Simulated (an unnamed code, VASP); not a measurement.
**Two plane-wave programs on Ga2AsP**

```
Ga P As
1.0
     1.97139    1.13818    6.39668
    -1.97139    1.13818    6.39668
     0.00000   -2.27637    6.39668
Ga P As
2 1 1
Cartesian
  0.0000 0.0000 19.1434
  0.0000 0.0000 9.6389
  0.0000 0.0000 11.9971
  0.0000 0.0000 2.3981
```

Alike in both runs: task single point; functional r2SCAN; k mesh 4 × 4 × 4; no spin polarisation.

|  | VASP | unnamed code |
| --- | --- | --- |
| version | VASP 6.6.1 | unnamed code |
| potentials or method | VASP PAW PBE potentials, release 64 (Ga_d, P, As), cutoff 550 eV | plane waves, PAW |
| occupations | gaussian, width 0.01 eV | fixed |
| valence electrons in the cell | 36 | 46 |

VASP gave:

| Item | Value |
| --- | --- |
| pressure (GPa) | -0.1 |
| rms of the force components (eV/Å) | 0.009 |

Estimate the unnamed code's values.

pressure (GPa): -0.1; rms of the force components (eV/Å): 0.005.

VASP's potentials were made for PBE, not for r2SCAN. Atom by atom the forces differ by 0.005 eV/Å (rms over components). VASP's potentials hold 36 valence electrons a cell and the unnamed code's 46, so a difference there can come from the potentials and not from the codes.

The k mesh is coarse, so the values compare programs but aren't converged.
